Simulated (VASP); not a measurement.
AlP:

```
Al P
1.0
    -0.02739    2.73926    2.73926
     2.73926   -0.02739    2.73926
     2.73926    2.73926   -0.02739
Al P
1 1
Cartesian
  -0.0038 -0.0038 -0.0038
  1.3666 1.3666 1.3666
```

This cell differs from its parent crystal: epitaxial 111 strain +1.0%.

Base run:

| Property | Result |
| --- | --- |
| Program | VASP 6.6.1 |
| Functional | r2SCAN |
| Potentials or basis | VASP PAW PBE potentials, release 64 (Al, P) |
| Cutoff | 550 eV |
| k mesh | 8 × 8 × 8 |
| Occupations | gaussian, width 0.01 eV |
| Spin | no spin polarisation |

Its results: band gap on the k mesh 1.87 eV (least direct gap 3.67 eV); pressure -1.6 GPa.

Problem. The run is repeated on the same cell with these changes: functional from r2SCAN to HSE06; cutoff from 550 eV to 400 eV; k mesh from 8 × 8 × 8 to 6 × 6 × 6. What comes out?

Solution. Band gap on the k mesh 2.23 eV (least direct gap 3.90 eV); pressure -1.7 GPa.

Several settings changed at once.

Caveats: the PAW data sets were made with another functional, which shifts forces and pressure a little.

A k mesh can miss the band edges.

Wall-clock times with 2 atoms in the input: r2SCAN single point, 91 s; HSE06 single point, 11 min. They ran on one MPI rank of Intel Xeon Platinum 8375C (Ice Lake). Launch command: `mpirun -np 1 vasp_std > vasp.out`. This isn't a like-for-like benchmark. The hosts were shared with other jobs.
